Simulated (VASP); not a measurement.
CdS: relaxation of cell and atoms with LDA

Crystal: CdS.

```
CELL_PARAMETERS angstrom
4.13700 0.00000 0.00000
-2.06850 3.58275 0.00000
0.00000 0.00000 6.71600
ATOMIC_POSITIONS crystal
Cd 0.33333 0.66667 0.00000
Cd 0.66667 0.33333 0.50000
S 0.33333 0.66667 0.37700
S 0.66667 0.33333 0.87700
```

* Program: VASP 6.6.1
* Task: relaxation of cell and atoms
* Functional: LDA
* Potentials or basis: VASP PAW LDA potentials, release 64 (Cd, S)
* Cutoff: 600 eV
* k mesh: 9 × 9 × 4
* Occupations: gaussian, width 0.02 eV
* Spin: no spin polarisation
* Dipole correction: no
* Further INCAR settings: ALGO = Normal; EDIFF = 1e-06; IBRION = 2; EDIFFG = -0.002; NSW = 100; ISIF = 3

```yaml
Relaxed_volume: 24.03 Å³/atom
Relaxed_cell: a = 4.084 Å, b = 4.084 Å, c = 6.654 Å, α = 90.00°, β = 90.00°, γ = 120.00°
Space_group_after_relaxing_to_0.1_Å: P6_3mc (No. 186)
Energy_gained_by_relaxing: 6.0 meV/atom
Ionic_steps: 14
Pressure_after_relaxing: 0.0 GPa
Band_gap_on_the_k_mesh: 1.04 eV
```

Step by step:
```tsv
step	energy change (eV)	largest force (eV/Å)	pressure (GPa)	volume (Å³)
1	0.0000	0.0003	-2.16	99.54
2	-0.0200	0.0141	0.99	94.78
3	-0.0241	0.0092	0.01	96.11
4	-0.0241	0.0090	-0.04	96.18
5	-0.0241	0.0090	-0.04	96.18
6	-0.0242	0.0086	-0.04	96.18
7	-0.0241	0.0085	-0.03	96.17
8	-0.0242	0.0085	-0.04	96.17
9	-0.0242	0.0012	0.03	96.09
10	-0.0242	0.0014	0.02	96.11
11	-0.0242	0.0028	0.00	96.12
12	-0.0242	0.0015	-0.01	96.12
13	-0.0242	0.0015	0.00	96.11
14	-0.0242	0.0012	0.00	96.12
```

Final structure:
```xyz
4
Lattice="4.0840 0.0000 0.0000 -2.0420 3.5369 0.0000 0.0000 0.0000 6.6543" Properties=species:S:1:pos:R:3 pbc="T T T"
Cd    0.0000    2.3579    0.0029
Cd    2.0420    1.1790    3.3300
S     0.0000    2.3579    2.5058
S     2.0420    1.1790    5.8329
```

Levels at points of the mesh, in eV from the valence-band top:
```csv
k point,band 14,band 15,band 16,band 17,band 18,band 19,band 20,band 21,band 22
"(0.00, 0.00, 0.00)",-0.82,-0.82,-0.06,0.00,0.00,1.04,2.62,6.29,6.29
"(0.00, 0.00, 0.50)",-2.64,-0.43,-0.43,-0.43,-0.43,2.72,2.72,6.01,6.01
```

Run time: 6.2 min on 1 thread of AMD EPYC 9R45 96-Core Processor (Zen 5), with other jobs on the host, peak memory 0.22 GiB.
